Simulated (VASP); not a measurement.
# WSeS in VASP: a series of runs

Aim: see how the results for WSeS move with the level of theory and the settings. Levels: PBE, PBE+D3(BJ), PBEsol. Tasks: single point.

Program: VASP 6.6.1. These are calculated values, not measurements. Logs are shortened: lines on timing, memory, paths and dates and some standing lists are left out, and cuts for length are marked.

### 1 The cell of the first run

The cell holds a slab with vacuum, 3 atoms: a = 3.253 Å, b = 3.253 Å, c = 26.499 Å, α = 90.00°, β = 90.00°, γ = 120.00°.

### 2 Single point, PBE

INCAR

```
SYSTEM = WSeS
  PREC = Accurate
  ENCUT = 400
  EDIFF = 1E-6
  ISMEAR = 0
  SIGMA = 0.02
  LREAL = .False.
  LASPH = .True.
  NELM = 120
  ALGO = Normal
  ISIF = 2
  LWAVE = .False.
  LCHARG = .False.
  LDIPOL = .True.
  IDIPOL = 3
  DIPOL = 0.5 0.5 0.501
  GGA = PE
  NBANDS = 20
  GGA_COMPAT = .False.
  NELMDL = -8
```

KPOINTS

```
Automatic mesh
0
Gamma
  12 12 1
  0 0 0
```

POSCAR

```
WSeS
1.0
    3.2528346840      0.0000000000      0.0000000000
   -1.6264173420      2.8170374710      0.0000000000
    0.0000000000      0.0000000000     26.4985915210
W S Se
1 1 1
Direct
    0.0000000000      0.0000000000      0.5033185293
    0.3333333333      0.6666666667      0.5613107259
    0.3333333333      0.6666666667      0.4386892741
```

Potentials or basis: VASP PAW PBE potentials, release 64 (W_sv, S, Se).

Run with:

```
> cat potpaw_PBE.64/W_sv/POTCAR potpaw_PBE.64/S/POTCAR potpaw_PBE.64/Se/POTCAR > POTCAR
> mpirun -np 1 vasp_std > vasp.out
```

OUTCAR:

```text
SYSTEM = WSeS
   PREC = Accurate
   ENCUT = 400
   EDIFF = 1E-6
   ISMEAR = 0
   LREAL = .False.
   LASPH = .True.
   NELM = 120
   ISIF = 2
   GGA = PE
   NELMDL = -8

 ion  position               nearest neighbor table
   1  0.000  0.000  0.503-   2 2.43   2 2.43   2 2.43   3 2.54   3 2.54   3 2.54
   2  0.333  0.667  0.561-   1 2.43   1 2.43   1 2.43
   3  0.333  0.667  0.439-   1 2.54   1 2.54   1 2.54

  LATTYP: Found a hexagonal cell.
 ALAT       =     3.2528346840
 C/A-ratio  =     8.1463074811

  Lattice vectors:

 A1 = (   3.2528346840,   0.0000000000,   0.0000000000)
 A2 = (  -1.6264173420,   2.8170374710,   0.0000000000)
 A3 = (   0.0000000000,   0.0000000000,  26.4985915210)

Analysis of symmetry for initial positions (statically):
=====================================================================
 Subroutine PRICEL returns:
 Original cell was already a primitive cell.

 Routine SETGRP: Setting up the symmetry group for a
 hexagonal supercell.

 Subroutine GETGRP returns: Found  6 space group operations
 (whereof  6 operations were pure point group operations)
 out of a pool of 24 trial point group operations.

The static configuration has the point symmetry C_3v.

Analysis of symmetry for dynamics (positions and initial velocities):
=====================================================================
 Subroutine PRICEL returns:
 Original cell was already a primitive cell.

 Routine SETGRP: Setting up the symmetry group for a
 hexagonal supercell.

 Subroutine GETGRP returns: Found  6 space group operations
 (whereof  6 operations were pure point group operations)
 out of a pool of 24 trial point group operations.

The dynamic configuration has the point symmetry C_3v.

 Subroutine INISYM returns: Found  6 space group operations
 (whereof  6 operations are pure point group operations),
 and found     1 'primitive' translations

----------------------------------------------------------------------------------------

                                     Primitive cell

  volume of cell :     242.8161

  direct lattice vectors                    reciprocal lattice vectors
     3.252834684  0.000000000  0.000000000     0.307424169  0.177491427  0.000000000
    -1.626417342  2.817037471  0.000000000     0.000000000  0.354982854  0.000000000
     0.000000000  0.000000000 26.498591521     0.000000000  0.000000000  0.037737855

  length of vectors
     3.252834684  3.252834684 26.498591521     0.354982854  0.354982854  0.037737855

  position of ions in fractional coordinates (direct lattice)
     0.000000000  0.000000000  0.503318529
     0.333333333  0.666666667  0.561310726
     0.333333333  0.666666667  0.438689274

  ion indices of the primitive-cell ions
   primitive index   ion index
                 1           1
                 2           2
                 3           3

----------------------------------------------------------------------------------------

 KPOINTS: Automatic mesh

Automatic generation of k-mesh.
 Grid dimensions read from file:
 generate k-points for:   12   12    1

 Generating k-lattice:

  Cartesian coordinates                     Fractional coordinates (reciprocal lattice)
     0.025618681  0.014790952  0.000000000     0.083333333  0.000000000  0.000000000
     0.000000000  0.029581904  0.000000000     0.000000000  0.083333333  0.000000000
     0.000000000  0.000000000  0.037737855     0.000000000  0.000000000  1.000000000

  Length of vectors
     0.029581904  0.029581904  0.037737855

  Shift w.r.t. Gamma in fractional coordinates (k-lattice)
     0.000000000  0.000000000  0.000000000

 Subroutine IBZKPT returns following result:
 ===========================================

 Found     19 irreducible k-points:

 Following reciprocal coordinates:
            Coordinates               Weight
  0.000000  0.000000  0.000000      1.000000
  0.083333 -0.000000  0.000000      6.000000
  0.166667  0.000000  0.000000      6.000000
  0.250000  0.000000  0.000000      6.000000
  0.333333  0.000000  0.000000      6.000000
  0.416667  0.000000  0.000000      6.000000
[... 11 lines left out ...]
  0.333333  0.250000  0.000000     12.000000
  0.333333  0.333333  0.000000      2.000000
   k-points           NKPTS =     19   k-points in BZ     NKDIM =     19   number of bands    NBANDS=     20
   number of dos      NEDOS =    301   number of ions     NIONS =      3
   total plane-waves  NPLWV = 103680
   dimension x,y,z NGX =    24 NGY =   24 NGZ =  180
   dimension x,y,z NGXF=    48 NGYF=   48 NGZF=  360
   ions per type =               1   1   1
   NGX,Y,Z   is equivalent  to a cutoff of  12.27, 12.27, 11.29 a.u.
   NGXF,Y,Z  is equivalent  to a cutoff of  24.53, 24.53, 22.59 a.u.
 SYSTEM =  WSeS
   PREC   = accura    normal or accurate (medium, high low for compatibility)
   ISTART =      0    job   : 0-new  1-cont  2-samecut
   ICHARG =      2    charge: 1-file 2-atom 10-const
   ISPIN  =      1    spin polarized calculation?
   LNONCOLLINEAR =      F non collinear calculations
   LSORBIT =      F    spin-orbit coupling
   LASPH  =      T    aspherical Exc in radial PAW
   ENCUT  =  400.0 eV  29.40 Ry    5.42 a.u.   5.30  5.30 43.21*2*pi/ulx,y,z
   NELM   =    120;   NELMIN=  2; NELMDL= -8     # of ELM steps
   EDIFF  = 0.1E-05   stopping-criterion for ELM
   LREAL  =      F    real-space projection
[... 7 lines left out ...]
   TEBEG  =    0.0;   TEEND  =   0.0 temperature during run
   PSTRESS=    0.0 pullay stress
   NELECT =      26.0000    total number of electrons
   NUPDOWN=      -1.0000    fix difference up-down
   EMIN   =  10.00;   EMAX   =-10.00  energy-range for DOS
   EFERMI =   0.00;   METHOD = LEGACY
   ISMEAR =     0;   SIGMA  =   0.02  broadening in eV -4-tet -1-fermi 0-gaus
   EFERMI_NEDOS =   21; number of points for ismear=-14 and -15
   IALGO  =     38    algorithm
   IMIX   =      4    mixing-type and parameters
     AMIX     =   0.40;   BMIX     =  1.00
     AMIX_MAG =   1.60;   BMIX_MAG =  1.00
  volume/ion in A,a.u.               =      80.94       546.20
  Fermi-wavevector in a.u.,A,eV,Ry     =   0.777392  1.469058  8.222525  0.604339
  Thomas-Fermi vector in A             =   1.880070
   LORBIT       =      0    0 simple, 1 ext, 2 COOP (PROOUT), +10 PAW based schemes
   GGA     = PE    functional components
   LHFCALC =     F    Hartree Fock is set to
   AEXX    =    0.0000 exact exchange contribution
   IVDW    =     0    specifies the selected vdW correction
   LEPSILON=     F    determine dielectric tensor
   LRPA    =     F    only Hartree local field effects (RPA)
 non-spin polarized calculation
 Gauss-broadening in eV      SIGMA  =   0.02
  energy-cutoff  :      400.00
  volume of cell :      242.82
 maximum number of plane-waves:      4445
 NGX is ok and might be reduce to    24
   NGX = 11   NGY = 11   NGZ = 87

 dipolmoment           0.000000      0.000000     -0.000018 electrons x Angstroem

 number of electron      26.0000002 magnetization

 dipolmoment           0.000000      0.000000      0.035512 electrons x Angstroem

 Free energy of the ion-electron system (eV)
  ---------------------------------------------------
  ext. energy  EPLUGINS =         0.00000000
  ---------------------------------------------------
  free energy    TOTEN  =       -22.61754960 eV

  energy without entropy =      -22.61754960  energy(sigma->0) =      -22.61754960

 E-fermi :  -2.4324     XC(G=0):  -2.9735

 val. band max:       -2.6487313575   @ k =   0.3333   0.3333   0.0000
 cond. band min:      -0.9543582642   @ k =   0.3333   0.3333   0.0000
 fundamental gap:      1.6943730934
 Fermi energy:        -2.4324253849

 k-point     1 :       0.0000    0.0000    0.0000
  band No.  band energies     occupation
      1     -76.6843      2.00000
      2     -40.9098      2.00000
      3     -40.7837      2.00000
      4     -40.7837      2.00000
      5     -17.3751      2.00000
      6     -15.8875      2.00000
[... 12 lines left out ...]
     19       2.4681      0.00000
     20       2.7311      0.00000

 k-point     2 :       0.0833   -0.0000    0.0000
  band No.  band energies     occupation
      1     -76.6835      2.00000
      2     -40.9065      2.00000
      3     -40.8015      2.00000
      4     -40.7879      2.00000
      5     -17.2684      2.00000
      6     -15.8397      2.00000
[... 12 lines left out ...]
     19       2.7344      0.00000
     20       2.8652      0.00000

 k-point     3 :       0.1667    0.0000    0.0000
  band No.  band energies     occupation
      1     -76.6813      2.00000
      2     -40.8976      2.00000
      3     -40.8499      2.00000
      4     -40.7993      2.00000
      5     -16.9631      2.00000
      6     -15.7040      2.00000
[... 12 lines left out ...]
     19       3.2092      0.00000
     20       3.2593      0.00000

 k-point     4 :       0.2500    0.0000    0.0000
  band No.  band energies     occupation
      1     -76.6783      2.00000
      2     -40.9153      2.00000
      3     -40.8854      2.00000
      4     -40.8148      2.00000
      5     -16.5055      2.00000
      6     -15.5045      2.00000
[... 12 lines left out ...]
     19       3.7669      0.00000
     20       3.9016      0.00000

 k-point     5 :       0.3333    0.0000    0.0000
  band No.  band energies     occupation
      1     -76.6752      2.00000
      2     -40.9799      2.00000
      3     -40.8733      2.00000
      4     -40.8302      2.00000
      5     -15.9820      2.00000
      6     -15.2850      2.00000
[... 12 lines left out ...]
     19       4.0538      0.00000
     20       4.4793      0.00000

 k-point     6 :       0.4167    0.0000    0.0000
  band No.  band energies     occupation
      1     -76.6730      2.00000
      2     -41.0268      2.00000
      3     -40.8643      2.00000
      4     -40.8415      2.00000
      5     -15.5356      2.00000
      6     -15.1077      2.00000
[... 12 lines left out ...]
     19       4.4389      0.00000
     20       4.7393      0.00000

 k-point     7 :       0.5000    0.0000    0.0000
  band No.  band energies     occupation
      1     -76.6722      2.00000
      2     -41.0438      2.00000
      3     -40.8611      2.00000
      4     -40.8456      2.00000
      5     -15.3533      2.00000
      6     -15.0379      2.00000
[... 12 lines left out ...]
     19       4.7406      0.00000
     20       4.8425      0.00000
[... 162 lines left out ...]
 k-point    15 :       0.3333    0.1667    0.0000
  band No.  band energies     occupation
      1     -76.6722      2.00000
      2     -41.0113      2.00000
      3     -40.8791      2.00000
      4     -40.8611      2.00000
      5     -15.3804      2.00000
      6     -15.0279      2.00000
[... 12 lines left out ...]
     19       5.0387      0.00000
     20       5.5894      0.00000

 k-point    16 :       0.4167    0.1667    0.0000
  band No.  band energies     occupation
      1     -76.6715      2.00000
      2     -41.0226      2.00000
      3     -40.8862      2.00000
      4     -40.8582      2.00000
      5     -15.2206      2.00000
      6     -14.9628      2.00000
[... 12 lines left out ...]
     19       5.5100      0.00000
     20       6.0277      0.00000

 k-point    17 :       0.2500    0.2500    0.0000
  band No.  band energies     occupation
      1     -76.6722      2.00000
      2     -40.9959      2.00000
      3     -40.8948      2.00000
      4     -40.8611      2.00000
      5     -15.3893      2.00000
      6     -15.0245      2.00000
[... 12 lines left out ...]
     19       5.0291      0.00000
     20       5.3732      0.00000

 k-point    18 :       0.3333    0.2500    0.0000
  band No.  band energies     occupation
      1     -76.6711      2.00000
      2     -40.9991      2.00000
      3     -40.9209      2.00000
      4     -40.8566      2.00000
      5     -15.1436      2.00000
      6     -14.9174      2.00000
[... 12 lines left out ...]
     19       4.7529      0.00000
     20       6.0909      0.00000

 k-point    19 :       0.3333    0.3333    0.0000
  band No.  band energies     occupation
      1     -76.6707      2.00000
      2     -40.9786      2.00000
      3     -40.9524      2.00000
      4     -40.8550      2.00000
      5     -15.0553      2.00000
      6     -14.8738      2.00000
[... 12 lines left out ...]
     19       4.1129      0.00000
     20       6.4412      0.00000

------------------------ aborting loop because EDIFF is reached ----------------------------------------

 vacuum level on the upper side and lower side of the slab       (xc-potential included)         0.334        -0.352

  FORCE on cell =-STRESS in cart. coord.  units (eV):
  Direction    XX          YY          ZZ          XY          YZ          ZX
  --------------------------------------------------------------------------------------
  -------------------------------------------------------------------------------------
  Total        0.0339773      0.0339773      0.0654784      0.0000000     -0.0000000     -0.0000000
  in kB        0.2241932      0.2241932      0.4320473      0.0000000     -0.0000000     -0.0000000
  external PRESSURE =       0.2934779 kB  Pullay stress =       0.0000000 kB

 VOLUME and BASIS-vectors are now :
 -----------------------------------------------------------------------------
  energy-cutoff  :      400.00
  volume of cell :      242.82
      direct lattice vectors                 reciprocal lattice vectors
     3.252834684  0.000000000  0.000000000     0.307424169  0.177491427  0.000000000
    -1.626417342  2.817037471  0.000000000     0.000000000  0.354982854  0.000000000
     0.000000000  0.000000000 26.498591521     0.000000000  0.000000000  0.037737855

 POSITION                                       TOTAL-FORCE (eV/Angst)
 -----------------------------------------------------------------------------------
      0.00000      0.00000     13.33723         0.000000      0.000000      0.040215
     -0.00000      1.87802     14.87394        -0.000000      0.000000      0.006817
     -0.00000      1.87802     11.62465        -0.000000     -0.000000     -0.047033
 -----------------------------------------------------------------------------------
    total drift:                                0.000000     -0.000000      0.000430

  FREE ENERGIE OF THE ION-ELECTRON SYSTEM (eV)
  ---------------------------------------------------
  free  energy   TOTEN  =       -22.6175495997 eV

  energy  without entropy=      -22.6175495997  energy(sigma->0) =      -22.61754960

 vacuum level on the upper side and lower side of the slab         3.099         2.397
```

Run time: 2.4 min. Hardware: 1 thread of Intel Xeon 8481C, shared host; peak memory 0.33 GiB.

Results:

```
Free energy            : -22.6175 eV
Largest force          : 0.047 eV/Å
Band gap on the k mesh : 1.69 eV
```

Forces in eV/Å, atoms in the order of the input:
```
W    0.000  0.000  0.040
S    0.000  0.000  0.007
Se   0.000  0.000 -0.047
```

Caveat: spin-orbit coupling is left out, which moves the levels of the heavy elements.

### 3 Single point, PBE+D3(BJ)

This run uses another cell than the first one.

INCAR

```
PREC = Accurate
ENCUT = 400
EDIFF = 1E-6
ISMEAR = 0
SIGMA = 0.02
LREAL = False
LASPH = True
NELM = 120
ALGO = Normal
ISIF = 2
LWAVE = False
LCHARG = False
LDIPOL = True
IDIPOL = 3
DIPOL = 0.5 0.5 0.438
GGA = PE
IVDW = 12
NBANDS = 20
GGA_COMPAT = False
NELMDL = -8
```

KPOINTS

```
regular mesh
0
Gamma
  12 12 1
```

POSCAR

```
WSeS
1.0
    3.2214673703      0.0000000000      0.0000000000
   -1.6107336852      2.7898725801      0.0000000000
    0.0000000000      0.0000000000     30.2985915259
W S Se
1 1 1
Direct
    0.0000000000      0.0000000000      0.4401892743
    0.3333333333      0.6666666667      0.4911037971
    0.3333333333      0.6666666667      0.3834816963
```

Potentials or basis: VASP PAW PBE potentials, release 64 (W_sv, S, Se).

Run with:

```
> cat potpaw_PBE.64/W_sv/POTCAR potpaw_PBE.64/S/POTCAR potpaw_PBE.64/Se/POTCAR > POTCAR
> mpirun -np 1 vasp_std > vasp.out
```

Wall time 2.6 min (1 thread of Intel Xeon (Emerald Rapids), shared host); peak memory 0.38 GiB.

The run converged. Its results:

| Quantity | Value |
| --- | --- |
| Free energy | -23.5789 eV |
| Largest force | 0.049 eV/Å |
| Band gap on the k mesh | 1.79 eV (least direct gap 1.81 eV) |
| Dispersion energy per atom | -0.324 eV |

Forces on the atoms (eV/Å):
```
W    0.000  0.000  0.043
S    0.000  0.000  0.006
Se   0.000  0.000 -0.049
```

Levels at points of the mesh, in eV from the valence-band top:
```csv
k point,band 11,band 12,band 13,band 14,band 15,band 16
"(0.00, 0.00, 0.00)",-1.21,-1.21,-0.16,2.97,2.97,3.22
"(0.50, 0.00, 0.00)",-2.20,-0.96,-0.94,2.74,3.03,3.88
```

Caveat: spin-orbit coupling is left out, which moves the levels of the heavy elements.

### 4 Single point, PBEsol

INCAR

```
SYSTEM = WSeS
PREC = Accurate ; ENCUT = 400
EDIFF = 1E-6 ; ISMEAR = 0
SIGMA = 0.02 ; LREAL = .FALSE.
LASPH = .TRUE. ; NELM = 120
ALGO = Normal ; ISIF = 2
LWAVE = .FALSE. ; LCHARG = .FALSE.
LDIPOL = .TRUE. ; IDIPOL = 3
DIPOL = 0.5 0.5 0.501 ; GGA = PS
NBANDS = 20 ; GGA_COMPAT = .FALSE.
NELMDL = -8
```

KPOINTS

```
regular mesh
0
G
  12 12 1
  0 0 0
```

POSCAR

```
WSeS
1.0
    3.2528346840      0.0000000000      0.0000000000
   -1.6264173420      2.8170374710      0.0000000000
    0.0000000000      0.0000000000     26.4985915210
W S Se
1 1 1
Direct
    0.0000000000      0.0000000000      0.5033185293
    0.3333333333      0.6666666667      0.5613107259
    0.3333333333      0.6666666667      0.4386892741
```

Run with:

```
> cat potpaw_PBE.64/W_sv/POTCAR potpaw_PBE.64/S/POTCAR potpaw_PBE.64/Se/POTCAR > POTCAR
> mpirun -np 1 vasp_std > vasp.out
```

Wall time 1.7 min (1 thread of Intel Xeon 8481C, shared host); peak memory 0.34 GiB.

Results (log left out):

```
Free energy            : -24.1888 eV
Largest force          : 0.358 eV/Å
Band gap on the k mesh : 1.69 eV
```

Forces in eV/Å, atoms in the order of the input:
```
W    0.000  0.000 -0.001
S    0.000  0.000 -0.358
Se   0.000  0.000  0.358
```

Levels at points of the mesh, in eV from the valence-band top:
```
           k point  band 10  band 11  band 12  band 13  band 14  band 15  band 16  band 17
(0.00, 0.00, 0.00)    -2.19    -1.26    -1.26    -0.06     2.91     2.91     3.16     3.16
(0.50, 0.00, 0.00)    -3.18    -2.10    -1.01    -0.90     2.61     2.95     3.80     4.55
```

Caveat: the PAW data sets were made with another functional, which shifts forces and pressure a little; spin-orbit coupling is left out, which moves the levels of the heavy elements.

### 5 Summary

| level | cell | gap on the mesh (eV) | largest force (eV/Å) |
| --- | --- | --- | --- |
| PBE | a = 3.253, b = 3.253, c = 26.499 Å, angles 90.0, 90.0, 120.0°, 3 atoms, atomic positions A | 1.69 | 0.05 |
| PBE+D3(BJ) | a = 3.221, b = 3.221, c = 30.299 Å, angles 90.0, 90.0, 120.0°, 3 atoms, atomic positions B | 1.79 | 0.05 |
| PBEsol | a = 3.253, b = 3.253, c = 26.499 Å, angles 90.0, 90.0, 120.0°, 3 atoms, atomic positions A | 1.69 | 0.36 |

Alike in all rows: task single point; potentials or basis VASP PAW PBE potentials, release 64 (W_sv, S, Se); no spin polarisation; k mesh 12 × 12 × 1; cutoff (eV) 400; smearing gaussian 0.02 eV.

Caveats: spin-orbit coupling is left out, which moves the levels of the heavy elements; the PAW data sets were made with another functional, which shifts forces and pressure a little (at least some runs).

Absolute energies hang on the potentials; compare differences alone.
